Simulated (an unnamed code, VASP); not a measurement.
## One calculation of Mn3SbN, two programs

```
CELL_PARAMETERS angstrom
4.16722 0.00000 0.00000
0.00000 4.16722 0.00000
0.00000 0.00000 4.16722
ATOMIC_POSITIONS crystal
Mn 0.00000 0.50000 0.00000
Mn 0.50000 0.00000 0.00000
Mn 0.00000 0.00000 0.50000
Sb 0.50000 0.50000 0.50000
N 0.00000 0.00000 0.00000
```

Alike in both runs: task single point; functional r2SCAN; k mesh 8 × 8 × 8; occupations gaussian, width 0.1 eV; collinear spin.

|  | VASP | unnamed code |
| --- | --- | --- |
| version | VASP 6.6.1 | unnamed code |
| potentials or method | VASP PAW PBE potentials, release 64 (Mn_pv, Sb, N) | scalar-relativistic, plane waves, PAW |
| plane-wave cutoff (eV) | 520 | 500 |
| valence electrons in the cell | 49 | 65 |

|  | VASP | unnamed code | unnamed code less VASP |
| --- | --- | --- | --- |
| gap on the k mesh at the Fermi level (eV) | none | none | - |
| pressure (GPa) | 0.5 | 0.0 | -0.49 |
| net moment per atom (μB) | 2.32 | 2.32 | -0.001 |
| size of the moment on the site where the two differ most (μB) | 3.74 | 3.39 | -0.351 |

VASP's potentials were made for PBE, not for r2SCAN. Site moments also hang on the region over which each program counts them. A gap of «none» marks a metal or a gap that the smearing closes. VASP's potentials hold 49 valence electrons a cell and the unnamed code's 65, so a difference there can come from the potentials and not from the codes. The unnamed code's warnings: moment headroom below auto, saved state not lowest, stability check not made.

Spin-orbit coupling is off throughout.

Cost of the runs:

|  | VASP | unnamed code |
| --- | --- | --- |
| wall time | not given | 78 s |
| run on | 1 core | 1 thread |
| processor | Intel Xeon Platinum 8375C (Ice Lake) | Intel Xeon Platinum 8488C (Sapphire Rapids) |
| launch command | `mpirun -np 1 vasp_std > vasp.out` | `dft run input.yaml --threads 1 --pin off --max-ram 2560MiB --backend cpu --events-out ev --progress --plain --runs-dir out` |

Each time is that of a single run on a host shared with other jobs, which can slow it. A run may also have computed things that aren't shown. The unnamed code was a development build.
